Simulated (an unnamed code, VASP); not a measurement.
One calculation of ZnSiP2, two programs

```
Zn Si P
1.0
    -2.70891    2.70891    5.26882
     2.70891   -2.70891    5.26882
     2.70891    2.70891   -5.26882
Zn Si P
2 2 4
Direct
  0.00000 0.00000 0.00000
  0.75000 0.25000 0.50000
  0.50000 0.50000 0.00000
  0.25000 0.75000 0.50000
  0.37500 0.39225 0.51725
  0.87500 0.85775 0.48275
  0.60775 0.12500 0.98275
  0.14225 0.62500 0.01725
```

Alike in both runs: task single point; functional r2SCAN; k mesh 8 × 8 × 8; occupations gaussian, width 0.02 eV; no spin polarisation.

|  | VASP | unnamed code |
| --- | --- | --- |
| version | VASP 6.6.1 | unnamed code |
| potentials or method | VASP PAW PBE potentials, release 64 (Zn, Si, P) | scalar-relativistic, plane waves, PAW |
| plane-wave cutoff (eV) | 550 | 500 |
| valence electrons in the cell | 52 | 52 |

```tsv
	VASP	unnamed code	unnamed code less VASP
gap on the k mesh at the Fermi level (eV)	1.61	1.60	-0.011
least direct gap on the mesh (eV)	1.61	1.60	-0.011
pressure (GPa)	-2.2	-2.0	+0.22
rms of the force components (eV/Å)	0.024	0.009	-0.0154
```

VASP's potentials were made for PBE, not for r2SCAN. Atom by atom the forces differ by 0.015 eV/Å (rms over components). With one functional, cell and mesh, what is left measures potentials, basis and numerics.

Run times:

- unnamed code: 239 s of wall time on 2 threads of an Arm Neoverse V1, started by `dft run input.yaml --threads 2 --pin off --max-ram 5120MiB --backend cpu --events-out ev --progress --plain --runs-dir out`.

Each run was timed once on a host shared with other jobs, which can slow it. A time includes anything else that the run computed. The unnamed code was a development build.
